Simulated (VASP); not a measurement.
# Pt in VASP: further runs

Runs on Pt. Level: PBE. Tasks: single point.

All numbers are computed with VASP 6.6.1; they aren't measurements. Logs are shortened: lines on timing, memory, paths and dates and some standing lists are left out, and cuts for length are marked.

## 1. The cell of the first run

The cell holds a slab with vacuum, 1 atom: a = 2.607 Å, b = 2.607 Å, c = 16.000 Å, α = 90.00°, β = 90.00°, γ = 120.00°.

## 2. Single point, PBE

INCAR

```
SYSTEM = Pt
  ALGO = Normal
  DIPOL = 0.5 0.5 0.500
  EDIFF = 1E-6
  ENCUT = 400
  GGA = PE
  GGA_COMPAT = .False.
  IDIPOL = 3
  ISIF = 2
  ISMEAR = -1
  LASPH = .True.
  LCHARG = .True.
  LDIPOL = .True.
  LELF = .True.
  LREAL = .False.
  LVACPOTAV = .True.
  LVHAR = .True.
  LWAVE = .False.
  NBANDS = 11
  NELM = 120
  NELMDL = -8
  PREC = Accurate
  SIGMA = 0.05
```

KPOINTS

```
k-points
0
Gamma
  15 15 1
  0 0 0
```

POSCAR

```
Pt
1.0
    2.6068078726      0.0000000000      0.0000000000
   -1.3034039363      2.2575618404      0.0000000000
    0.0000000000      0.0000000000     16.0000000000
Pt
1
Direct
    0.0000000000      0.0000000000      0.5000000000
```

Potentials or basis: VASP PAW PBE potentials, release 64 (Pt).

The run is started by

```console
$ cat potpaw_PBE.64/Pt/POTCAR > POTCAR
$ mpirun -np 1 vasp_std > vasp.out
```

OUTCAR:

```text
SYSTEM = Pt
   EDIFF = 1E-6
   ENCUT = 400
   GGA = PE
   ISIF = 2
   ISMEAR = -1
   LASPH = .True.
   LREAL = .False.
   NELM = 120
   NELMDL = -8
   PREC = Accurate

 ion  position               nearest neighbor table
   1  0.000  0.000  0.500-

  LATTYP: Found a hexagonal cell.
 ALAT       =     2.6068078726
 C/A-ratio  =     6.1377749270

  Lattice vectors:

 A1 = (   2.6068078726,   0.0000000000,   0.0000000000)
 A2 = (  -1.3034039363,   2.2575618404,   0.0000000000)
 A3 = (   0.0000000000,   0.0000000000,  16.0000000000)

Analysis of symmetry for initial positions (statically):
=====================================================================
 Subroutine PRICEL returns:
 Original cell was already a primitive cell.

 Routine SETGRP: Setting up the symmetry group for a
 hexagonal supercell.

 Subroutine GETGRP returns: Found 24 space group operations
 (whereof 24 operations were pure point group operations)
 out of a pool of 24 trial point group operations.

The static configuration has the point symmetry D_6h.

Analysis of symmetry for dynamics (positions and initial velocities):
=====================================================================
 Subroutine PRICEL returns:
 Original cell was already a primitive cell.

 Routine SETGRP: Setting up the symmetry group for a
 hexagonal supercell.

 Subroutine GETGRP returns: Found 24 space group operations
 (whereof 24 operations were pure point group operations)
 out of a pool of 24 trial point group operations.

The dynamic configuration has the point symmetry D_6h.

 Subroutine INISYM returns: Found 24 space group operations
 (whereof 24 operations are pure point group operations),
 and found     1 'primitive' translations

----------------------------------------------------------------------------------------

                                     Primitive cell

  volume of cell :      94.1605

  direct lattice vectors                    reciprocal lattice vectors
     2.606807873  0.000000000  0.000000000     0.383610933  0.221477875  0.000000000
    -1.303403936  2.257561840  0.000000000     0.000000000  0.442955751  0.000000000
     0.000000000  0.000000000 16.000000000     0.000000000  0.000000000  0.062500000

  length of vectors
     2.606807873  2.606807873 16.000000000     0.442955751  0.442955751  0.062500000

  position of ions in fractional coordinates (direct lattice)
     0.000000000  0.000000000  0.500000000

  ion indices of the primitive-cell ions
   primitive index   ion index
                 1           1

----------------------------------------------------------------------------------------

 KPOINTS: k-points

Automatic generation of k-mesh.
 Grid dimensions read from file:
 generate k-points for:   15   15    1

 Generating k-lattice:

  Cartesian coordinates                     Fractional coordinates (reciprocal lattice)
     0.025574062  0.014765192  0.000000000     0.066666667 -0.000000000  0.000000000
     0.000000000  0.029530383  0.000000000     0.000000000  0.066666667  0.000000000
     0.000000000  0.000000000  0.062500000     0.000000000  0.000000000  1.000000000

  Length of vectors
     0.029530383  0.029530383  0.062500000

  Shift w.r.t. Gamma in fractional coordinates (k-lattice)
     0.000000000  0.000000000  0.000000000

 Subroutine IBZKPT returns following result:
 ===========================================

 Found     27 irreducible k-points:

 Following reciprocal coordinates:
            Coordinates               Weight
  0.000000  0.000000  0.000000      1.000000
  0.066667  0.000000  0.000000      6.000000
  0.133333  0.000000  0.000000      6.000000
  0.200000  0.000000  0.000000      6.000000
  0.266667  0.000000  0.000000      6.000000
  0.333333  0.000000  0.000000      6.000000
[... 16 lines left out ...]
  0.333333  0.200000  0.000000     12.000000
  0.400000  0.200000  0.000000      6.000000
 [... further k-points ...]
   k-points           NKPTS =     27   k-points in BZ     NKDIM =     27   number of bands    NBANDS=     11
   number of dos      NEDOS =    301   number of ions     NIONS =      1
   total plane-waves  NPLWV =  34992
   dimension x,y,z NGX =    18 NGY =   18 NGZ =  108
   dimension x,y,z NGXF=    36 NGYF=   36 NGZF=  216
   ions per type =               1
   NGX,Y,Z   is equivalent  to a cutoff of  11.48, 11.48, 11.22 a.u.
   NGXF,Y,Z  is equivalent  to a cutoff of  22.96, 22.96, 22.44 a.u.
 SYSTEM =  Pt
   PREC   = accura    normal or accurate (medium, high low for compatibility)
   ISTART =      0    job   : 0-new  1-cont  2-samecut
   ICHARG =      2    charge: 1-file 2-atom 10-const
   ISPIN  =      1    spin polarized calculation?
   LNONCOLLINEAR =      F non collinear calculations
   LSORBIT =      F    spin-orbit coupling
   LASPH  =      T    aspherical Exc in radial PAW
   ENCUT  =  400.0 eV  29.40 Ry    5.42 a.u.   4.25  4.25 26.09*2*pi/ulx,y,z
   NELM   =    120;   NELMIN=  2; NELMDL= -8     # of ELM steps
   EDIFF  = 0.1E-05   stopping-criterion for ELM
   LREAL  =      F    real-space projection
   EDIFFG = 0.1E-04   stopping-criterion for IOM
   NSW    =      0    number of steps for IOM
   IBRION =     -1    ionic relax: 0-MD 1-quasi-New 2-CG
   NFREE  =      0    steps in history (QN), initial steepest desc. (CG)
   ISIF   =      2    stress and relaxation
   ISYM   =      2    0-nonsym 1-usesym 2-fastsym
   POTIM  = 0.5000    time-step for ionic-motion
   TEBEG  =    0.0;   TEEND  =   0.0 temperature during run
   PSTRESS=    0.0 pullay stress
   NELECT =      10.0000    total number of electrons
   NUPDOWN=      -1.0000    fix difference up-down
   EMIN   =  10.00;   EMAX   =-10.00  energy-range for DOS
   EFERMI =   0.00;   METHOD = LEGACY
   ISMEAR =    -1;   SIGMA  =   0.05  broadening in eV -4-tet -1-fermi 0-gaus
   EFERMI_NEDOS =   21; number of points for ismear=-14 and -15
   IALGO  =     38    algorithm
   IMIX   =      4    mixing-type and parameters
     AMIX     =   0.40;   BMIX     =  1.00
     AMIX_MAG =   1.60;   BMIX_MAG =  1.00
  volume/ion in A,a.u.               =      94.16       635.43
  Fermi-wavevector in a.u.,A,eV,Ry     =   0.775268  1.465044  8.177655  0.601041
  Thomas-Fermi vector in A             =   1.877500
   LORBIT       =      0    0 simple, 1 ext, 2 COOP (PROOUT), +10 PAW based schemes
   GGA     = PE    functional components
   LHFCALC =     F    Hartree Fock is set to
   AEXX    =    0.0000 exact exchange contribution
   IVDW    =     0    specifies the selected vdW correction
   LEPSILON=     F    determine dielectric tensor
   LRPA    =     F    only Hartree local field effects (RPA)
 non-spin polarized calculation
  energy-cutoff  :      400.00
  volume of cell :       94.16
 maximum number of plane-waves:      1763
 NGX is ok and might be reduce to    18
   NGX =  9   NGY =  9   NGZ = 53

 dipolmoment           0.000000      0.000000     -0.000000 electrons x Angstroem

 number of electron      10.0000007 magnetization

 dipolmoment           0.000000      0.000000      0.000000 electrons x Angstroem

 Free energy of the ion-electron system (eV)
  ---------------------------------------------------
  ext. energy  EPLUGINS =         0.00000000
  ---------------------------------------------------
  free energy    TOTEN  =        -5.26607827 eV

  energy without entropy =       -5.25139216  energy(sigma->0) =       -5.25873521

 E-fermi :  -3.7435     XC(G=0):  -3.1429

 val. band max:       -3.8349321902   @ k =   0.2000   0.0667   0.0000
 cond. band min:      -3.7307524365   @ k =   0.2667   0.0667   0.0000
 fundamental gap:      0.1041797537
 Fermi energy:        -3.7434525458

 k-point     1 :       0.0000    0.0000    0.0000
  band No.  band energies     occupation
      1     -11.5587      2.00000
      2      -6.8827      2.00000
      3      -6.8827      2.00000
      4      -5.9436      2.00000
      5      -3.3518      0.00079
      6      -3.3518      0.00079
      7      -1.9943      0.00000
      8       2.3885      0.00000
      9       3.0576      0.00000
     10       3.5694      0.00000
     11       5.5267      0.00000

 k-point     2 :       0.0667    0.0000    0.0000
  band No.  band energies     occupation
      1     -11.3461      2.00000
      2      -6.9971      2.00000
      3      -6.7298      2.00000
      4      -5.8772      2.00000
      5      -3.8983      1.91350
      6      -3.3916      0.00176
      7      -1.4334      0.00000
      8       2.5145      0.00000
      9       3.2117      0.00000
     10       3.6946      0.00000
     11       5.6856      0.00000

 k-point     3 :       0.1333    0.0000    0.0000
  band No.  band energies     occupation
      1     -10.7526      2.00000
      2      -7.2597      2.00000
      3      -6.2821      2.00000
      4      -5.6845      2.00000
      5      -4.7788      2.00000
      6      -3.5026      0.01605
      7      -0.4854      0.00000
      8       2.8920      0.00000
      9       3.6626      0.00000
     10       4.0702      0.00000
     11       6.1515      0.00000

 k-point     4 :       0.2000    0.0000    0.0000
  band No.  band energies     occupation
      1      -9.9976      2.00000
      2      -7.3724      2.00000
      3      -5.6291      2.00000
      4      -5.5744      2.00000
      5      -5.3852      2.00000
      6      -3.6621      0.32840
      7       0.5484      0.00000
      8       3.5197      0.00000
      9       4.3839      0.00000
     10       4.6959      0.00000
     11       6.8955      0.00000
[... 239 lines left out ...]
 k-point    22 :       0.2667    0.2000    0.0000
  band No.  band energies     occupation
      1      -8.4945      2.00000
      2      -6.9916      2.00000
      3      -6.7122      2.00000
      4      -4.9507      2.00000
      5      -4.3136      1.99998
      6      -0.2979      0.00000
      7       4.6201      0.00000
      8       7.0464      0.00000
      9       7.8781      0.00000
     10       8.1556      0.00000
     11       8.2311      0.00000

 k-point    23 :       0.3333    0.2000    0.0000
  band No.  band energies     occupation
      1      -8.6991      2.00000
      2      -7.0987      2.00000
      3      -5.7626      2.00000
      4      -5.2319      2.00000
      5      -4.1820      1.99969
      6       1.5049      0.00000
      7       5.5465      0.00000
      8       5.9650      0.00000
      9       8.5678      0.00000
     10       9.5084      0.00000
     11       9.7396      0.00000

 k-point    24 :       0.4000    0.2000    0.0000
  band No.  band energies     occupation
      1      -8.7720      2.00000
      2      -7.1296      2.00000
      3      -5.3356      2.00000
      4      -5.3352      2.00000
      5      -4.1735      1.99963
      6       3.0062      0.00000
      7       3.8600      0.00000
      8       6.7694      0.00000
      9       9.4534      0.00000
     10       9.5285      0.00000
     11      10.1289      0.00000

 [... further k-points ...]

------------------------ aborting loop because EDIFF is reached ----------------------------------------

  FORCE on cell =-STRESS in cart. coord.  units (eV):
  Direction    XX          YY          ZZ          XY          YZ          ZX
  --------------------------------------------------------------------------------------
  -------------------------------------------------------------------------------------
  Total       -0.0815209     -0.0815209     -0.0135461      0.0000000      0.0000000     -0.0000000
  in kB       -1.3871094     -1.3871094     -0.2304928      0.0000000      0.0000000     -0.0000000
  external PRESSURE =      -1.0015706 kB  Pullay stress =       0.0000000 kB

 VOLUME and BASIS-vectors are now :
 -----------------------------------------------------------------------------
  energy-cutoff  :      400.00
  volume of cell :       94.16
      direct lattice vectors                 reciprocal lattice vectors
     2.606807873  0.000000000  0.000000000     0.383610933  0.221477875  0.000000000
    -1.303403936  2.257561840  0.000000000     0.000000000  0.442955751  0.000000000
     0.000000000  0.000000000 16.000000000     0.000000000  0.000000000  0.062500000

 POSITION                                       TOTAL-FORCE (eV/Angst)
 -----------------------------------------------------------------------------------
      0.00000      0.00000      8.00000        -0.000000      0.000000      0.000000
 -----------------------------------------------------------------------------------
    total drift:                               -0.000000      0.000000      0.000000

  FREE ENERGIE OF THE ION-ELECTRON SYSTEM (eV)
  ---------------------------------------------------
  free  energy   TOTEN  =        -5.2660782665 eV

  energy  without entropy=       -5.2513921634  energy(sigma->0) =       -5.25873521

 vacuum level on the upper side and lower side of the slab         2.738         2.738
```

Wall time 46 s (1 thread of Intel Xeon (Emerald Rapids), shared host); peak memory 0.18 GiB.

Results:

- Free energy: -5.2661 eV
- Band gap on the k mesh: zero (bands 5 and 6 overlap by 1.61 eV)

Caveat: spin-orbit coupling is left out, which moves the levels of the heavy elements.

(Part 1 of 2 ends here.)

The gap in the log of VASP goes by the Fermi energy; the results here count the filled bands.